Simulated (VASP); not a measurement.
Runs of VASP 6.6.1 on FrI. The structure is that of space group Fm-3m (No. 225), or close to it. The cells are those of the table. 

| level | cell | k mesh | cutoff (eV) | gap on the mesh (eV) | pressure (GPa) |
| --- | --- | --- | --- | --- | --- |
| PBE | a = 5.927 Å, angles 60.0°, 2 atoms | 4 × 4 × 4 | 500 | 3.29 | -0.8 |
| r2SCAN | a = 5.657 Å, angles 60.0°, 2 atoms | 6 × 6 × 6 | 550 | 4.06 | -0.2 |
| PBE | a = 5.718 Å, angles 60.0°, 2 atoms | 4 × 4 × 4 | 500 | (b) | -0.2 |
| r2SCAN | a = 5.615 Å, angles 60.0°, 2 atoms | 6 × 6 × 6 | 550 | (c) | 0.0 |
| PBE | a = 5.657 Å, angles 60.0°, 2 atoms | 4 × 4 × 4 | 500 | 3.52 | 0.0 |
| r2SCAN | a = 5.649 Å, angles 60.0°, 2 atoms | 6 × 6 × 6 | 550 | 4.06 | -0.2 |
| r2SCAN | a = 5.652 Å, angles 60.0°, 2 atoms | 6 × 6 × 6 | 550 | 4.06 | -0.2 |
| r2SCAN | a = 5.539 Å, angles 60.0°, 2 atoms | 6 × 6 × 6 | 550 | 4.17 | 0.4 |
| PBE | a = 5.816 Å, angles 60.0°, 2 atoms | 4 × 4 × 4 | 500 | 3.38 | -0.5 |
| r2SCAN | a = 5.577 Å, angles 60.0°, 2 atoms | 6 × 6 × 6 | 550 | 4.13 | 0.2 |
| r2SCAN | a = 5.689 Å, angles 60.0°, 2 atoms | 6 × 6 × 6 | 550 | (a) | -0.3 |
| PBE | a = 5.916 Å, angles 60.0°, 2 atoms | 4 × 4 × 4 | 500 | 3.30 | -0.8 |

Alike in all rows: task single point; potentials or basis VASP PAW PBE potentials, release 64 (Fr_sv, I); no spin polarisation; smearing gaussian 0.05 eV.

Problem. Estimate the missing entries.

Solution. (a) 4.03; (b) 3.47; (c) 4.10.

Caveats: spin-orbit coupling is left out, which moves the levels of the heavy elements; the PAW data sets were made with another functional, which shifts forces and pressure a little (at least some runs).

A k mesh can miss the band edges, and the runs leave out spin-orbit coupling on Fr, I.

Wall time of the runs with 2 atoms in the input: PBE single point (5 runs), 28 to 38 s each; r2SCAN single point (7 runs), 2.1 to 2.9 min each. They ran on one MPI rank of Intel Xeon 8259CL. Launch command: `mpirun -np 1 vasp_std > vasp.out`. This isn't a like-for-like benchmark. The hosts were shared with other jobs, which can slow a run.
